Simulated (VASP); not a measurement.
## Sr2SO: single point with PBE

Crystal: Sr2SO.

```xyz
4
Lattice="1.9798 1.1431 6.5619 -1.9798 1.1431 6.5619 0.0000 -2.2861 6.5619" Properties=species:S:1:pos:R:3 pbc="T T T"
O     1.9798    1.1431    6.5619
S     0.0000    0.0000    9.8428
Sr    0.0000    0.0000    5.1249
Sr    0.0000    0.0000   14.5606
```

```json
{
  "Program": "VASP 6.6.1",
  "Task": "single point",
  "Functional": "PBE",
  "Potentials or basis": "VASP PAW PBE potentials, release 64 (O, S, Sr_sv)",
  "Cutoff": "520 eV",
  "k mesh": "6 × 6 × 6",
  "Occupations": "gaussian, width 0.01 eV",
  "Spin": "no spin polarisation",
  "Dipole correction": "no",
  "Further INCAR settings": "ALGO = Normal; EDIFF = 1e-07; NBANDS = 24"
}
```

```yaml
Pressure: 0.3 GPa
Largest_force: 0.006 eV/Å
Band_gap_on_the_k_mesh: 2.45 eV (least direct gap 2.88 eV)
```

Forces on the atoms (eV/Å):
```
O    0.000  0.000  0.000
S    0.000  0.000  0.000
Sr   0.000  0.000 -0.006
Sr   0.000  0.000  0.006
```

Levels at points of the mesh, in eV from the valence-band top:
```csv
k point,band 14,band 15,band 16,band 17,band 18,band 19
"(0.00, 0.00, 0.00)",-0.40,0.00,0.00,3.03,4.69,4.78
"(0.50, 0.00, 0.00)",-1.26,-1.16,-0.61,3.85,3.90,5.59
"(0.50, 0.50, 0.00)",-1.24,-0.69,-0.44,2.45,5.77,5.90
"(0.50, 0.50, 0.50)",-1.31,-0.27,-0.27,3.96,4.70,5.63
```

Run time: 2.4 min on 1 thread of Intel(R) Xeon(R) 6975P-C (Granite Rapids), with other jobs on the host, peak memory 0.39 GiB.

A k mesh can miss the band edges.
